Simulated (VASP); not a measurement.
# RaTe in VASP: a series of runs, part 2 of 2

VASP 6.6.1.

## 4. Single point, r2SCAN

This run uses another cell than the first one, of 47.95 Å³/atom.

Contents of POSCAR:

```
RaTe
1.0
    0.0000000000      3.6329263902      3.6329263902
    3.6329263902      0.0000000000      3.6329263902
    3.6329263902      3.6329263902      0.0000000000
Ra Te
1 1
Direct
    0.5000000000      0.5000000000      0.5000000000
    0.0000000000      0.0000000000      0.0000000000
```

Contents of INCAR.step1:

```
  PREC = Accurate
  ENCUT = 520
  ISMEAR = 0
  SIGMA = 0.05
  LREAL = F
  LASPH = T
  NELM = 100
  NBANDS = 15
  GGA = PE
  ALGO = Normal
  EDIFF = 1E-4
  LWAVE = T
  LCHARG = F
```

Contents of INCAR.step2:

```
  PREC = Accurate
  ENCUT = 520
  EDIFF = 1E-7
  ISMEAR = 0
  SIGMA = 0.05
  LREAL = F
  LASPH = T
  NELM = 100
  ALGO = Normal
  ISIF = 2
  LWAVE = F
  LCHARG = T
  METAGGA = R2SCAN
  LMIXTAU = T
  LELF = T
  LVHAR = T
  NBANDS = 15
  ISTART = 1
```

Contents of KPOINTS:

```
Automatic mesh
0
Gamma
  6 6 6
```

Potentials or basis: VASP PAW PBE potentials, release 64 (Ra_sv, Te).

The run is started by

```
$ cat potpaw_PBE.64/Ra_sv/POTCAR potpaw_PBE.64/Te/POTCAR > POTCAR
$ cp INCAR.step1 INCAR
$ mpirun -np 1 vasp_std > vasp.out
$ cp INCAR.step2 INCAR
$ mpirun -np 1 vasp_std > vasp.out
```

OUTCAR:

```text
PREC = Accurate
   ENCUT = 520
   EDIFF = 1E-7
   ISMEAR = 0
   LREAL = F
   LASPH = T
   NELM = 100
   ISIF = 2
   METAGGA = R2SCAN
   ISTART = 1

 ion  position               nearest neighbor table
   1  0.500  0.500  0.500-   2 3.63   2 3.63   2 3.63   2 3.63   2 3.63   2 3.63
   2  0.000  0.000  0.000-   1 3.63   1 3.63   1 3.63   1 3.63   1 3.63   1 3.63

  LATTYP: Found a face centered cubic cell.
 ALAT       =     7.2658527804

  Lattice vectors:

 A1 = (   0.0000000000,   3.6329263902,   3.6329263902)
 A2 = (   3.6329263902,   0.0000000000,   3.6329263902)
 A3 = (   3.6329263902,   3.6329263902,   0.0000000000)

Analysis of symmetry for initial positions (statically):
=====================================================================
 Subroutine PRICEL returns:
 Original cell was already a primitive cell.

 Routine SETGRP: Setting up the symmetry group for a
 face centered cubic supercell.

 Subroutine GETGRP returns: Found 48 space group operations
 (whereof 48 operations were pure point group operations)
 out of a pool of 48 trial point group operations.

The static configuration has the point symmetry O_h .
[... 165 lines left out ...]
      4      -8.5984      2.00000
      5      -7.2657      2.00000
      6       2.2891      2.00000
      7       2.2891      2.00000
      8       2.2891      2.00000
      9       5.2463      0.00000
     10       6.0526      0.00000
     11       6.0526      0.00000
     12       6.0526      0.00000
     13       6.8810      0.00000
     14       6.8810      0.00000
[... 257 lines left out ...]
      2      -8.8153      2.00000
      3      -8.8089      2.00000
      4      -8.7351      2.00000
      5      -6.8484      2.00000
      6       1.3850      2.00000
      7       1.5994      2.00000
      8       1.8206      2.00000
      9       5.4596      0.00000
     10       7.4904      0.00000
     11       7.5228      0.00000
     12       8.5758      0.00000
     13       9.4193      0.00000
     14       9.5123      0.00000
     15      10.5295      0.00000

------------------------ aborting loop because EDIFF is reached ----------------------------------------

  FORCE on cell =-STRESS in cart. coord.  units (eV):
  Direction    XX          YY          ZZ          XY          YZ          ZX
  --------------------------------------------------------------------------------------
  -------------------------------------------------------------------------------------
  Total       -0.0050458     -0.0050458     -0.0050458      0.0000000      0.0000000      0.0000000
  in kB       -0.0843019     -0.0843019     -0.0843019      0.0000000      0.0000000      0.0000000
  external PRESSURE =      -0.0843019 kB  Pullay stress =       0.0000000 kB

 VOLUME and BASIS-vectors are now :
 -----------------------------------------------------------------------------
  energy-cutoff  :      520.00
  volume of cell :       95.90
      direct lattice vectors                 reciprocal lattice vectors
     0.000000000  3.632926390  3.632926390    -0.137630094  0.137630094  0.137630094
     3.632926390  0.000000000  3.632926390     0.137630094 -0.137630094  0.137630094
     3.632926390  3.632926390  0.000000000     0.137630094  0.137630094 -0.137630094

 POSITION                                       TOTAL-FORCE (eV/Angst)
 -----------------------------------------------------------------------------------
      3.63293      3.63293      3.63293         0.000000     -0.000000      0.000000
      0.00000      0.00000      0.00000        -0.000000      0.000000     -0.000000
 -----------------------------------------------------------------------------------
    total drift:                                0.000000     -0.000000      0.000000

  FREE ENERGIE OF THE ION-ELECTRON SYSTEM (eV)
  ---------------------------------------------------
  free  energy   TOTEN  =       -93.8915074531 eV

  energy  without entropy=      -93.8915074531  energy(sigma->0) =      -93.89150745
```

OUTCAR.step1:

```text
PREC = Accurate
   ENCUT = 520
   ISMEAR = 0
   LREAL = F
   LASPH = T
[... 498 lines left out ...]
 -----------------------------------------------------------------------------------
      3.63293      3.63293      3.63293         0.000000      0.000000      0.000000
      0.00000      0.00000      0.00000        -0.000000     -0.000000     -0.000000
 -----------------------------------------------------------------------------------
    total drift:                                0.000000     -0.000000      0.000000

  FREE ENERGIE OF THE ION-ELECTRON SYSTEM (eV)
  ---------------------------------------------------
  free  energy   TOTEN  =        -7.8568132483 eV

  energy  without entropy=       -7.8568132483  energy(sigma->0) =       -7.85681325
```

Wall time 92 s (1 thread of Intel Xeon Platinum 8559C (Emerald Rapids), shared host); peak memory 0.27 GiB.

Results:

```
Free energy            : -93.8915 eV
Pressure               : 0.0 GPa
Band gap on the k mesh : 2.25 eV (least direct gap 2.47 eV)
```

Levels at points of the mesh, in eV from the valence-band top:
```
           k point  band 4  band 5  band 6  band 7  band 8  band 9  band 10  band 11  band 12  band 13
(0.00, 0.00, 0.00)  -10.89   -9.55    0.00    0.00    0.00    2.96     3.76     3.76     3.76     4.59
(0.50, 0.00, 0.00)  -10.90   -8.64   -1.99   -0.88   -0.88    4.59     5.57     6.03     6.03     6.92
(0.50, 0.50, 0.00)  -10.99   -9.36   -0.74   -0.23   -0.23    2.25     4.72     5.62     6.68     7.11
```

Caveat: the PAW data sets were made with another functional, which shifts forces and pressure a little; spin-orbit coupling is left out, which moves the levels of the heavy elements.

## 5. Single point, r2SCAN

This run uses another cell than the first one, of 47.94 Å³/atom.

Contents of POSCAR:

```
RaTe
1.0
   -0.0363292639      3.6329263902      3.6329263902
    3.5965971263      0.0000000000      3.5965971263
    3.6329263902      3.6329263902     -0.0363292639
Ra Te
1 1
Direct
    0.5000000000      0.5000000000      0.5000000000
    0.0000000000      0.0000000000      0.0000000000
```

Contents of INCAR.step1:

```
SYSTEM = RaTe
PREC = Accurate
ENCUT = 520
ISMEAR = 0
SIGMA = 0.05
LREAL = .FALSE.
LASPH = .TRUE.
NELM = 100
NBANDS = 15
GGA = PE
ALGO = Normal
EDIFF = 1E-4
LWAVE = .TRUE.
LCHARG = .FALSE.
```

Contents of INCAR.step2:

```
SYSTEM = RaTe
PREC = Accurate
ENCUT = 520
EDIFF = 1E-7
ISMEAR = 0
SIGMA = 0.05
LREAL = .FALSE.
LASPH = .TRUE.
NELM = 100
ALGO = Normal
ISIF = 2
LWAVE = .FALSE.
LCHARG = .FALSE.
METAGGA = R2SCAN
LMIXTAU = .TRUE.
NBANDS = 15
ISTART = 1
```

Contents of KPOINTS:

```
regular mesh
0
G
  6 6 6
  0 0 0
```

The run is started by

```
$ cat potpaw_PBE.64/Ra_sv/POTCAR potpaw_PBE.64/Te/POTCAR > POTCAR
$ cp INCAR.step1 INCAR
$ mpirun -np 1 vasp_std > vasp.out
$ cp INCAR.step2 INCAR
$ mpirun -np 1 vasp_std > vasp.out
```

It took 3.1 min on 1 thread of Intel Xeon Platinum 8559C (Emerald Rapids), shared host; peak memory 0.32 GiB.

Results (log left out):

* Free energy: -93.8902 eV
* Pressure: 0.0 GPa
* Band gap on the k mesh: 2.22 eV (least direct gap 2.44 eV)

Stress tensor (GPa, compression positive):
```
-0.01  0.00  0.21
 0.00 -0.01  0.00
 0.21  0.00 -0.01
```

Levels at points of the mesh, in eV from the valence-band top:
```
           k point  band 6  band 7  band 8  band 9  band 10  band 11
(0.00, 0.00, 0.00)   -0.06   -0.03    0.00    2.92     3.66     3.74
(0.50, 0.00, 0.00)   -2.02   -0.91   -0.85    4.57     5.50     5.93
(0.00, 0.50, 0.00)   -2.01   -0.96   -0.90    4.56     5.53     5.97
(0.50, 0.50, 0.00)   -0.77   -0.26   -0.25    2.22     4.69     5.58
(0.50, 0.00, 0.50)   -0.77   -0.29   -0.22    2.22     4.70     5.59
```

Caveat: the PAW data sets were made with another functional, which shifts forces and pressure a little; spin-orbit coupling is left out, which moves the levels of the heavy elements. A k mesh can miss the band edges.

## 6. Summary

```csv
level,cell,gap on the mesh (eV),pressure (GPa)
PBE,"a = 5.334 Å, angles 60.0°, 2 atoms",1.95,-2.3
r2SCAN,"a = 5.138 Å, angles 60.0°, 2 atoms",2.25,0.0
r2SCAN,"a = 5.138, b = 5.086 Å, angles 60.3, 60.7, 60.3°, 2 atoms",2.22,0.0
```

Alike in all rows: task single point; potentials or basis VASP PAW PBE potentials, release 64 (Ra_sv, Te); no spin polarisation; k mesh 6 × 6 × 6; cutoff (eV) 520; smearing gaussian 0.05 eV.

Caveats: spin-orbit coupling is left out, which moves the levels of the heavy elements; the PAW data sets were made with another functional, which shifts forces and pressure a little (at least some runs).

Total energies depend on the potentials used, so only differences within one code and one set of settings carry meaning.
